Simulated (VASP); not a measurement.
# OsIBr in VASP: notebook, part 2 of 2

VASP 6.6.1.

## (5) Single point, LDA

This run uses another cell than the first one.

Contents of INCAR:

```
ALGO = Normal
DIPOL = 0.5 0.5 0.291
EDIFF = 1E-6
ENCUT = 520
IDIPOL = 3
ISIF = 2
ISMEAR = 0
LASPH = True
LCHARG = False
LDIPOL = True
LREAL = False
LWAVE = False
NBANDS = 18
NELM = 60
PREC = Accurate
SIGMA = 0.01
```

Contents of KPOINTS:

```
k-points
0
Gamma
  12 12 1
```

Contents of POSCAR:

```
OsIBr
1.0
    3.7533212190      0.0000000000      0.0000000000
   -1.8766606095      3.2504715242      0.0000000000
    0.0000000000      0.0000000000     30.9119133568
Os Br I
1 1 1
Direct
    0.3333333333      0.6666666667      0.2845175089
    0.6666666667      0.3333333333      0.3468768943
    0.6666666667      0.3333333333      0.2420552500
```

Potentials or basis: VASP PAW LDA potentials, release 64 (Os, Br, I).

Launch:

```console
> cat potpaw_LDA.64/Os/POTCAR potpaw_LDA.64/Br/POTCAR potpaw_LDA.64/I/POTCAR > POTCAR
> mpirun -np 1 vasp_std > vasp.out
```

OUTCAR:

```text
EDIFF = 1E-6
   ENCUT = 520
   ISIF = 2
   ISMEAR = 0
   LASPH = True
   LREAL = False
   NELM = 60
   PREC = Accurate

 ion  position               nearest neighbor table
   1  0.333  0.667  0.285-   3 2.53   3 2.53   3 2.53   2 2.90   2 2.90   2 2.90
   2  0.667  0.333  0.347-   1 2.90   1 2.90   1 2.90
   3  0.667  0.333  0.242-   1 2.53   1 2.53   1 2.53

  LATTYP: Found a hexagonal cell.
 ALAT       =     3.7533212190
 C/A-ratio  =     8.2358827164

  Lattice vectors:

 A1 = (   3.7533212190,   0.0000000000,   0.0000000000)
 A2 = (  -1.8766606095,   3.2504715242,   0.0000000000)
 A3 = (   0.0000000000,   0.0000000000,  30.9119133568)

Analysis of symmetry for initial positions (statically):
=====================================================================
 Subroutine PRICEL returns:
 Original cell was already a primitive cell.

 Routine SETGRP: Setting up the symmetry group for a
 hexagonal supercell.

 Subroutine GETGRP returns: Found  6 space group operations
 (whereof  6 operations were pure point group operations)
 out of a pool of 24 trial point group operations.

The static configuration has the point symmetry C_3v.

Analysis of symmetry for dynamics (positions and initial velocities):
=====================================================================
 Subroutine PRICEL returns:
 Original cell was already a primitive cell.

 Routine SETGRP: Setting up the symmetry group for a
 hexagonal supercell.

 Subroutine GETGRP returns: Found  6 space group operations
 (whereof  6 operations were pure point group operations)
 out of a pool of 24 trial point group operations.

The dynamic configuration has the point symmetry C_3v.

 Subroutine INISYM returns: Found  6 space group operations
 (whereof  6 operations are pure point group operations),
 and found     1 'primitive' translations

----------------------------------------------------------------------------------------

[... 112 lines left out ...]
   LORBIT       =      0    0 simple, 1 ext, 2 COOP (PROOUT), +10 PAW based schemes
   GGA     = CA    functional components
   LHFCALC =     F    Hartree Fock is set to
   AEXX    =    0.0000 exact exchange contribution
   IVDW    =     0    specifies the selected vdW correction
   LEPSILON=     F    determine dielectric tensor
   LRPA    =     F    only Hartree local field effects (RPA)
 non-spin polarized calculation
 Gauss-broadening in eV      SIGMA  =   0.01
  energy-cutoff  :      520.00
  volume of cell :      377.13
 maximum number of plane-waves:     10194
 NGX is ok and might be reduce to    28
   NGX = 13   NGY = 13   NGZ =115

 number of electron      22.0000000 magnetization

 dipolmoment           0.000000      0.000000      0.153568 electrons x Angstroem

 Free energy of the ion-electron system (eV)
  ---------------------------------------------------
  ext. energy  EPLUGINS =         0.00000000
  ---------------------------------------------------
  free energy    TOTEN  =       -14.29532906 eV

  energy without entropy =      -14.29532906  energy(sigma->0) =      -14.29532906

 E-fermi :  -2.4462     XC(G=0):  -2.4460

 val. band max:       -2.5137150351   @ k =   0.3333   0.3333   0.0000
 cond. band min:      -1.9988360473   @ k =   0.5000   0.0000   0.0000
 fundamental gap:      0.5148789878
 Fermi energy:        -2.4462203931

 k-point     1 :       0.0000    0.0000    0.0000
  band No.  band energies     occupation
      1     -18.5480      2.00000
      2     -17.5977      2.00000
      3      -9.3413      2.00000
      4      -7.5221      2.00000
      5      -7.5221      2.00000
      6      -5.5724      2.00000
[... 376 lines left out ...]
      5      -7.9174      2.00000
      6      -6.7719      2.00000
[... 10 lines left out ...]
     17       4.3106      0.00000
     18       4.9840      0.00000

------------------------ aborting loop because EDIFF is reached ----------------------------------------

 vacuum level on the upper side and lower side of the slab       (xc-potential included)         1.113        -1.126

  FORCE on cell =-STRESS in cart. coord.  units (eV):
  Direction    XX          YY          ZZ          XY          YZ          ZX
  --------------------------------------------------------------------------------------
  -------------------------------------------------------------------------------------
  Total       -2.0805441     -2.0805441     -1.6533815      0.0000000      0.0000000      0.0000000
  in kB       -8.8389263     -8.8389263     -7.0241806      0.0000000      0.0000000      0.0000000
  external PRESSURE =      -8.2340111 kB  Pullay stress =       0.0000000 kB

 VOLUME and BASIS-vectors are now :
 -----------------------------------------------------------------------------
  energy-cutoff  :      520.00
  volume of cell :      377.13
      direct lattice vectors                 reciprocal lattice vectors
     3.753321219  0.000000000  0.000000000     0.266430700  0.153823836  0.000000000
    -1.876660610  3.250471524  0.000000000     0.000000000  0.307647673  0.000000000
     0.000000000  0.000000000 30.911913357     0.000000000  0.000000000  0.032349987

 POSITION                                       TOTAL-FORCE (eV/Angst)
 -----------------------------------------------------------------------------------
     -0.00000      2.16698      8.79498         0.000000     -0.000000     -0.171739
      1.87666      1.08349     10.72263         0.000000     -0.000000     -0.435545
      1.87666      1.08349      7.48239        -0.000000      0.000000      0.607285
 -----------------------------------------------------------------------------------
    total drift:                               -0.000000     -0.000000     -0.000229

  FREE ENERGIE OF THE ION-ELECTRON SYSTEM (eV)
  ---------------------------------------------------
  free  energy   TOTEN  =       -14.2953290601 eV

  energy  without entropy=      -14.2953290601  energy(sigma->0) =      -14.29532906

 vacuum level on the upper side and lower side of the slab         3.168         0.891
```

OSZICAR:

```text
N       E                     dE             d eps       ncg     rms          rms(c)
DAV:   1     0.175984764605E+03    0.17598E+03   -0.65761E+03   684   0.841E+02
DAV:   2     0.121744923630E+02   -0.16381E+03   -0.15523E+03  1122   0.159E+02
DAV:   3    -0.143255435634E+02   -0.26500E+02   -0.26013E+02   882   0.775E+01
[... 16 lines left out ...]
DAV:  20    -0.142953213867E+02   -0.88449E-05   -0.26543E-07   636   0.173E-03    0.843E-04
DAV:  21    -0.142953262095E+02   -0.48227E-05   -0.16060E-07   636   0.120E-03    0.432E-04
DAV:  22    -0.142953276410E+02   -0.14315E-05   -0.20142E-08   682   0.501E-04    0.422E-04
DAV:  23    -0.142953287674E+02   -0.11265E-05   -0.20655E-08   618   0.438E-04    0.142E-04
DAV:  24    -0.142953290601E+02   -0.29270E-06   -0.45083E-09   686   0.243E-04
   1 F= -.14295329E+02 E0= -.14295329E+02  d E =-.128733E-23
```

Run time: 3.8 min. Hardware: 1 thread of Oxide Virtual Turin-like, shared host; peak memory 0.41 GiB.

Results:

```
Free energy            : -14.2953 eV
Largest force          : 0.607 eV/Å
Band gap on the k mesh : 0.51 eV (least direct gap 0.74 eV)
```

Forces in eV/Å, atoms in the order of the input:
```
Os   0.000  0.000 -0.172
Br   0.000  0.000 -0.436
I    0.000  0.000  0.607
```

Levels at points of the mesh, in eV from the valence-band top:
| k point | band 8 | band 9 | band 10 | band 11 | band 12 | band 13 | band 14 | band 15 |
| --- | --- | --- | --- | --- | --- | --- | --- | --- |
| (0.00, 0.00, 0.00) | -2.79 | -1.09 | -0.55 | -0.55 | 1.30 | 1.30 | 1.87 | 3.20 |
| (0.50, 0.00, 0.00) | -2.86 | -1.93 | -0.71 | -0.66 | 0.51 | 1.19 | 2.21 | 4.68 |

Caveat: spin-orbit coupling is left out, which moves the levels of the heavy elements.

## (6) Single point, PBE

This run uses another cell than the first one.

Contents of INCAR:

```
ALGO = Normal
DIPOL = 0.5 0.5 0.291
EDIFF = 1E-7
ENCUT = 520
GGA = PE
IDIPOL = 3
ISIF = 2
ISMEAR = -1
LASPH = True
LCHARG = False
LDIPOL = True
LREAL = False
LWAVE = False
NBANDS = 18
NELM = 80
PREC = Accurate
SIGMA = 0.02
```

KPOINTS is that of step 5.

Contents of POSCAR:

```
OsIBr
1.0
    3.7768535928      0.0000000000      0.0000000000
   -1.8884267964      3.2708511578      0.0000000000
    0.0000000000      0.0000000000     30.9119133568
Os Br I
1 1 1
Direct
    0.3333333333      0.6666666667      0.2844594817
    0.6666666667      0.3333333333      0.3470493565
    0.6666666667      0.3333333333      0.2419408150
```

Potentials or basis: VASP PAW PBE potentials, release 64 (Os, Br, I).

Launch:

```console
> cat potpaw_PBE.64/Os/POTCAR potpaw_PBE.64/Br/POTCAR potpaw_PBE.64/I/POTCAR > POTCAR
> mpirun -np 1 vasp_std > vasp.out
```

Wall time 3.6 min (1 thread of Oxide Virtual Turin-like, shared host); peak memory 0.52 GiB.

The run converged. Its results:

```yaml
Free_energy: -12.0452 eV
Largest_force: 0.021 eV/Å
Band_gap_on_the_k_mesh: 0.57 eV (least direct gap 0.81 eV)
```

Forces in eV/Å, atoms in the order of the input:
```
Os   0.000  0.000 -0.021
Br   0.000  0.000  0.008
I    0.000  0.000  0.013
```

Levels at points of the mesh, in eV from the valence-band top:
```csv
k point,band 8,band 9,band 10,band 11,band 12,band 13,band 14,band 15
"(0.00, 0.00, 0.00)",-2.74,-1.05,-0.56,-0.56,1.32,1.32,1.92,3.04
"(0.50, 0.00, 0.00)",-2.83,-1.87,-0.70,-0.63,0.57,1.22,2.30,4.73
```

Caveat: spin-orbit coupling is left out, which moves the levels of the heavy elements.

## (7) The runs side by side

| level | potentials or basis | cell | smearing | gap on the mesh (eV) | largest force (eV/Å) |
| --- | --- | --- | --- | --- | --- |
| LDA | VASP PAW LDA potentials, release 64 (Os, Br, I) | a = 3.688, b = 3.688, c = 30.912 Å, angles 90.0, 90.0, 120.0°, 3 atoms, atomic positions A | fermi-dirac 0.02 eV | 0.56 | 0.03 |
| PBEsol | VASP PAW PBE potentials, release 64 (Os, Br, I) | a = 3.717, b = 3.717, c = 30.912 Å, angles 90.0, 90.0, 120.0°, 3 atoms, atomic positions B | fermi-dirac 0.02 eV | 0.57 | 0.02 |
| PBE | VASP PAW PBE potentials, release 64 (Os, Br, I) | a = 3.753, b = 3.753, c = 30.912 Å, angles 90.0, 90.0, 120.0°, 3 atoms, atomic positions C | fermi-dirac 0.02 eV | 0.59 | 0.18 |
| LDA | VASP PAW LDA potentials, release 64 (Os, Br, I) | a = 3.753, b = 3.753, c = 30.912 Å, angles 90.0, 90.0, 120.0°, 3 atoms, atomic positions C | gaussian 0.01 eV | 0.51 | 0.61 |
| PBE | VASP PAW PBE potentials, release 64 (Os, Br, I) | a = 3.777, b = 3.777, c = 30.912 Å, angles 90.0, 90.0, 120.0°, 3 atoms, atomic positions D | fermi-dirac 0.02 eV | 0.57 | 0.02 |

Alike in all rows: task single point; no spin polarisation; k mesh 12 × 12 × 1; cutoff (eV) 520.

Caveats: spin-orbit coupling is left out, which moves the levels of the heavy elements; the PAW data sets were made with another functional, which shifts forces and pressure a little (at least some runs).

Absolute energies hang on the potentials; compare differences alone.
